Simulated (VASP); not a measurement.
# ScIn3N2 (P4mm) in VASP: single point with PBE

Aim: the single point of ScIn3N2 with PBE.

Program: VASP 6.6.1. These are calculated values, not measurements. Logs are shortened: lines on timing, memory, paths and dates and some standing lists are left out, and cuts for length are marked.

## (1) The cell of the first run

The structure is tetragonal, space group P4mm (No. 99). The conventional cell has a = 4.449 Å, b = 4.449 Å, c = 7.119 Å, α = 90.00°, β = 90.00°, γ = 90.00°. Within 3.8 Å of Sc (site symmetry 4mm) lie 5 In at 2.91 to 2.96 Å and 4 N at 3.72 Å. In (site symmetry 2mm) has 1 N at 2.18 Å and 2 Sc at 2.96 Å within 3.0 Å. In (site symmetry 4mm) has 4 N at 2.23 Å and 1 Sc at 2.91 Å within 3.0 Å. N (site symmetry 2mm) has 3 In at 2.18 to 2.23 Å within 2.9 Å.

The cell was generated, and may not be a known phase.

## (2) Single point, PBE

INCAR reads:

```
PREC = Accurate
ENCUT = 600
EDIFF = 1E-6
ISMEAR = 0
SIGMA = 0.15
LREAL = F
LASPH = T
NELM = 120
ALGO = Normal
ISIF = 2
LWAVE = F
LCHARG = F
GGA = PE
NBANDS = 39
GGA_COMPAT = F
```

KPOINTS reads:

```
regular mesh
0
Gamma
  3 3 2
```

POSCAR reads:

```
ScIn3N2
1.0
    4.4491581689      0.0000000000      0.0000000000
    0.0000000000      4.4491581689      0.0000000000
    0.0000000000      0.0000000000      7.1187859117
Sc In N
1 3 2
Direct
    0.0000000000      0.0000000000      0.4346145661
    0.0000000000      0.5000000000      0.7093583467
    0.5000000000      0.0000000000      0.7093583467
    0.0000000000      0.0000000000      0.0257681875
    0.0000000000      0.5000000000      1.0160715565
    0.5000000000      0.0000000000      1.0160715565
```

Potentials or basis: VASP PAW PBE potentials, release 64 (Sc_sv, In_d, N).

Run with:

```sh
$ cat potpaw_PBE.64/Sc_sv/POTCAR potpaw_PBE.64/In_d/POTCAR potpaw_PBE.64/N/POTCAR > POTCAR
$ mpirun -np 1 vasp_std > vasp.out
```

OUTCAR:

```text
PREC = Accurate
   ENCUT = 600
   EDIFF = 1E-6
   ISMEAR = 0
   LREAL = F
   LASPH = T
   NELM = 120
   ISIF = 2
   GGA = PE

 ion  position               nearest neighbor table
   1  0.000  0.000  0.435-   4 2.91   3 2.96   2 2.96   2 2.96   3 2.96
   2  0.000  0.500  0.709-   5 2.18   1 2.96   1 2.96   3 3.15   3 3.15   3 3.15   3 3.15   4 3.17
                             4 3.17
   3  0.500  0.000  0.709-   6 2.18   1 2.96   1 2.96   2 3.15   2 3.15   2 3.15   2 3.15   4 3.17
                             4 3.17
   4  0.000  0.000  0.026-   5 2.23   6 2.23   5 2.23   6 2.23   1 2.91   2 3.17   2 3.17   3 3.17
                             3 3.17
   5  0.000  0.500  0.016-   2 2.18   4 2.23   4 2.23
   6  0.500  0.000  0.016-   3 2.18   4 2.23   4 2.23

  LATTYP: Found a simple tetragonal cell.
 ALAT       =     4.4491581689
 C/A-ratio  =     1.6000298577

  Lattice vectors:

 A1 = (   4.4491581689,   0.0000000000,   0.0000000000)
 A2 = (   0.0000000000,   4.4491581689,   0.0000000000)
 A3 = (   0.0000000000,   0.0000000000,   7.1187859117)

Analysis of symmetry for initial positions (statically):
=====================================================================
 Subroutine PRICEL returns:
 Original cell was already a primitive cell.

 Routine SETGRP: Setting up the symmetry group for a
 simple tetragonal supercell.

 Subroutine GETGRP returns: Found  8 space group operations
 (whereof  8 operations were pure point group operations)
 out of a pool of 16 trial point group operations.

The static configuration has the point symmetry C_4v.

Analysis of symmetry for dynamics (positions and initial velocities):
=====================================================================
 Subroutine PRICEL returns:
 Original cell was already a primitive cell.

 Routine SETGRP: Setting up the symmetry group for a
 simple tetragonal supercell.

 Subroutine GETGRP returns: Found  8 space group operations
 (whereof  8 operations were pure point group operations)
 out of a pool of 16 trial point group operations.

The dynamic configuration has the point symmetry C_4v.

 Subroutine INISYM returns: Found  8 space group operations
 (whereof  8 operations are pure point group operations),
 and found     1 'primitive' translations

----------------------------------------------------------------------------------------

                                     Primitive cell

  volume of cell :     140.9164

  direct lattice vectors                    reciprocal lattice vectors
     4.449158169  0.000000000  0.000000000     0.224761621  0.000000000  0.000000000
     0.000000000  4.449158169  0.000000000     0.000000000  0.224761621  0.000000000
     0.000000000  0.000000000  7.118785912     0.000000000  0.000000000  0.140473391

  length of vectors
     4.449158169  4.449158169  7.118785912     0.224761621  0.224761621  0.140473391

  position of ions in fractional coordinates (direct lattice)
     0.000000000  0.000000000  0.434614566
     0.000000000  0.500000000  0.709358347
     0.500000000  0.000000000  0.709358347
     0.000000000  0.000000000  0.025768187
     0.000000000  0.500000000  0.016071557
     0.500000000  0.000000000  0.016071557

  ion indices of the primitive-cell ions
   primitive index   ion index
                 1           1
                 2           2
                 3           3
                 4           4
                 5           5
                 6           6

----------------------------------------------------------------------------------------

 KPOINTS: regular mesh

Automatic generation of k-mesh.
 Grid dimensions read from file:
 generate k-points for:    3    3    2

 Generating k-lattice:

  Cartesian coordinates                     Fractional coordinates (reciprocal lattice)
     0.074920540  0.000000000  0.000000000     0.333333333  0.000000000  0.000000000
     0.000000000  0.074920540  0.000000000     0.000000000  0.333333333  0.000000000
     0.000000000  0.000000000  0.070236696     0.000000000  0.000000000  0.500000000

  Length of vectors
     0.074920540  0.074920540  0.070236696

  Shift w.r.t. Gamma in fractional coordinates (k-lattice)
     0.000000000  0.000000000  0.000000000

 Subroutine IBZKPT returns following result:
 ===========================================

 Found      6 irreducible k-points:

 Following reciprocal coordinates:
            Coordinates               Weight
  0.000000  0.000000  0.000000      1.000000
  0.333333  0.000000  0.000000      4.000000
  0.333333  0.333333  0.000000      4.000000
  0.000000  0.000000  0.500000      1.000000
  0.333333  0.000000  0.500000      4.000000
  0.333333  0.333333  0.500000      4.000000
   k-points           NKPTS =      6   k-points in BZ     NKDIM =      6   number of bands    NBANDS=     39
   number of dos      NEDOS =    301   number of ions     NIONS =      6
   total plane-waves  NPLWV =  77760
   dimension x,y,z NGX =    36 NGY =   36 NGZ =   60
   dimension x,y,z NGXF=    72 NGYF=   72 NGZF=  120
   ions per type =               1   3   2
   NGX,Y,Z   is equivalent  to a cutoff of  13.45, 13.45, 14.01 a.u.
   NGXF,Y,Z  is equivalent  to a cutoff of  26.90, 26.90, 28.02 a.u.
 SYSTEM =  unknown system
   PREC   = accura    normal or accurate (medium, high low for compatibility)
   ISTART =      0    job   : 0-new  1-cont  2-samecut
   ICHARG =      2    charge: 1-file 2-atom 10-const
   ISPIN  =      1    spin polarized calculation?
   LNONCOLLINEAR =      F non collinear calculations
   LSORBIT =      F    spin-orbit coupling
   LASPH  =      T    aspherical Exc in radial PAW
   ENCUT  =  600.0 eV  44.10 Ry    6.64 a.u.   8.89  8.89 14.22*2*pi/ulx,y,z
   NELM   =    120;   NELMIN=  2; NELMDL= -5     # of ELM steps
   EDIFF  = 0.1E-05   stopping-criterion for ELM
   LREAL  =      F    real-space projection
   EDIFFG = 0.1E-04   stopping-criterion for IOM
   NSW    =      0    number of steps for IOM
   IBRION =     -1    ionic relax: 0-MD 1-quasi-New 2-CG
   NFREE  =      0    steps in history (QN), initial steepest desc. (CG)
   ISIF   =      2    stress and relaxation
   ISYM   =      2    0-nonsym 1-usesym 2-fastsym
   POTIM  = 0.5000    time-step for ionic-motion
   TEBEG  =    0.0;   TEEND  =   0.0 temperature during run
   PSTRESS=    0.0 pullay stress
   NELECT =      60.0000    total number of electrons
   NUPDOWN=      -1.0000    fix difference up-down
   EMIN   =  10.00;   EMAX   =-10.00  energy-range for DOS
   EFERMI =   0.00;   METHOD = LEGACY
   ISMEAR =     0;   SIGMA  =   0.15  broadening in eV -4-tet -1-fermi 0-gaus
   EFERMI_NEDOS =   21; number of points for ismear=-14 and -15
   IALGO  =     38    algorithm
   IMIX   =      4    mixing-type and parameters
     AMIX     =   0.40;   BMIX     =  1.00
     AMIX_MAG =   1.60;   BMIX_MAG =  1.00
  volume/ion in A,a.u.               =      23.49       158.49
  Fermi-wavevector in a.u.,A,eV,Ry     =   1.231605  2.327396 20.638002  1.516850
  Thomas-Fermi vector in A             =   2.366408
   LORBIT       =      0    0 simple, 1 ext, 2 COOP (PROOUT), +10 PAW based schemes
   GGA     = PE    functional components
   LHFCALC =     F    Hartree Fock is set to
   AEXX    =    0.0000 exact exchange contribution
   IVDW    =     0    specifies the selected vdW correction
   LEPSILON=     F    determine dielectric tensor
   LRPA    =     F    only Hartree local field effects (RPA)
 non-spin polarized calculation
 Gauss-broadening in eV      SIGMA  =   0.15
  energy-cutoff  :      600.00
  volume of cell :      140.92
 maximum number of plane-waves:      4726
 NGX is ok and might be reduce to    36

 number of electron      60.0000015 magnetization

 Free energy of the ion-electron system (eV)
  ---------------------------------------------------
  ext. energy  EPLUGINS =         0.00000000
  ---------------------------------------------------
  free energy    TOTEN  =       -24.93550371 eV

  energy without entropy =      -24.87967798  energy(sigma->0) =      -24.90759085

 E-fermi :   4.4113     XC(G=0):  -9.1593

 val. band max:        4.3404202837   @ k =   0.3333   0.3333   0.0000
 cond. band min:       4.4986813099   @ k =   0.0000   0.0000   0.5000
 fundamental gap:      0.1582610262
 Fermi energy:         4.4112644756

 k-point     1 :       0.0000    0.0000    0.0000
  band No.  band energies     occupation
      1     -46.0329      2.00000
      2     -24.7016      2.00000
      3     -24.6702      2.00000
      4     -24.6702      2.00000
      5     -10.9490      2.00000
      6     -10.9180      2.00000
[... 31 lines left out ...]
     38       7.6678      0.00000
     39       8.0991      0.00000

 k-point     2 :       0.3333    0.0000    0.0000
  band No.  band energies     occupation
      1     -46.0327      2.00000
      2     -24.7011      2.00000
      3     -24.6751      2.00000
      4     -24.6698      2.00000
      5     -10.9291      2.00000
      6     -10.5444      2.00000
[... 31 lines left out ...]
     38       7.5368      0.00000
     39       8.8923      0.00000

 k-point     3 :       0.3333    0.3333    0.0000
  band No.  band energies     occupation
      1     -46.0325      2.00000
      2     -24.7006      2.00000
      3     -24.6747      2.00000
      4     -24.6747      2.00000
      5     -10.5569      2.00000
      6     -10.5270      2.00000
[... 31 lines left out ...]
     38       7.9292      0.00000
     39       8.7862      0.00000

 k-point     4 :       0.0000    0.0000    0.5000
  band No.  band energies     occupation
      1     -46.0329      2.00000
      2     -24.7017      2.00000
      3     -24.6702      2.00000
      4     -24.6702      2.00000
      5     -10.9471      2.00000
      6     -10.9141      2.00000
[... 31 lines left out ...]
     38       7.3190      0.00000
     39       8.7432      0.00000

 k-point     5 :       0.3333    0.0000    0.5000
  band No.  band energies     occupation
      1     -46.0327      2.00000
      2     -24.7012      2.00000
      3     -24.6751      2.00000
      4     -24.6698      2.00000
      5     -10.9266      2.00000
      6     -10.5415      2.00000
[... 31 lines left out ...]
     38       7.6482      0.00000
     39       8.7418      0.00000

 k-point     6 :       0.3333    0.3333    0.5000
  band No.  band energies     occupation
      1     -46.0325      2.00000
      2     -24.7007      2.00000
      3     -24.6747      2.00000
      4     -24.6747      2.00000
      5     -10.5550      2.00000
      6     -10.5243      2.00000
[... 31 lines left out ...]
     38       8.1662      0.00000
     39       8.2973      0.00000

------------------------ aborting loop because EDIFF is reached ----------------------------------------

  FORCE on cell =-STRESS in cart. coord.  units (eV):
  Direction    XX          YY          ZZ          XY          YZ          ZX
  --------------------------------------------------------------------------------------
  -------------------------------------------------------------------------------------
  Total        0.2819679      0.2819679      0.4276580      0.0000000     -0.0000000      0.0000000
  in kB        3.2058901      3.2058901      4.8623425      0.0000000     -0.0000000      0.0000000
  external PRESSURE =       3.7580409 kB  Pullay stress =       0.0000000 kB

 VOLUME and BASIS-vectors are now :
 -----------------------------------------------------------------------------
  energy-cutoff  :      600.00
  volume of cell :      140.92
      direct lattice vectors                 reciprocal lattice vectors
     4.449158169  0.000000000  0.000000000     0.224761621  0.000000000  0.000000000
     0.000000000  4.449158169  0.000000000     0.000000000  0.224761621  0.000000000
     0.000000000  0.000000000  7.118785912     0.000000000  0.000000000  0.140473391

 POSITION                                       TOTAL-FORCE (eV/Angst)
 -----------------------------------------------------------------------------------
      0.00000      0.00000      3.09393         0.000000     -0.000000     -0.017938
      0.00000      2.22458      5.04977         0.000000      0.000000     -0.063554
      2.22458      0.00000      5.04977         0.000000     -0.000000     -0.063554
      0.00000      0.00000      0.18344        -0.000000     -0.000000      0.013943
      0.00000      2.22458      0.11441         0.000000     -0.000000      0.065552
      2.22458      0.00000      0.11441         0.000000     -0.000000      0.065552
 -----------------------------------------------------------------------------------
    total drift:                                0.000000      0.000000     -0.001515

  FREE ENERGIE OF THE ION-ELECTRON SYSTEM (eV)
  ---------------------------------------------------
  free  energy   TOTEN  =       -24.9355037089 eV

  energy  without entropy=      -24.8796779843  energy(sigma->0) =      -24.90759085
```

It took 34 s on 1 thread of Intel Xeon 8481C, shared host; peak memory 0.27 GiB.

Results:

- Free energy: -24.9355 eV
- Pressure: 0.4 GPa
- Largest force: 0.066 eV/Å
- Band gap on the k mesh: zero (bands 30 and 31 overlap by 0.30 eV)

Forces in eV/Å, atoms in the order of the input:
```
Sc   0.000  0.000 -0.018
In   0.000  0.000 -0.064
In   0.000  0.000 -0.064
In   0.000  0.000  0.014
N    0.000  0.000  0.066
N    0.000  0.000  0.066
```

Levels at points of the mesh, in eV from the Fermi level:
| k point | band 27 | band 28 | band 29 | band 30 | band 31 | band 32 | band 33 | band 34 |
| --- | --- | --- | --- | --- | --- | --- | --- | --- |
| (0.00, 0.00, 0.00) | -1.26 | -1.01 | -0.65 | -0.65 | -0.19 | -0.19 | 0.92 | 1.35 |
| (0.00, 0.00, 0.50) | -1.74 | -0.59 | -0.55 | -0.55 | -0.12 | -0.12 | 0.09 | 1.35 |

Caveat: the k points lie up to 0.47 Å⁻¹ apart; spin-orbit coupling is left out, which moves the levels of the heavy elements.

The gap in the log of VASP goes by the Fermi energy; the results here count the filled bands.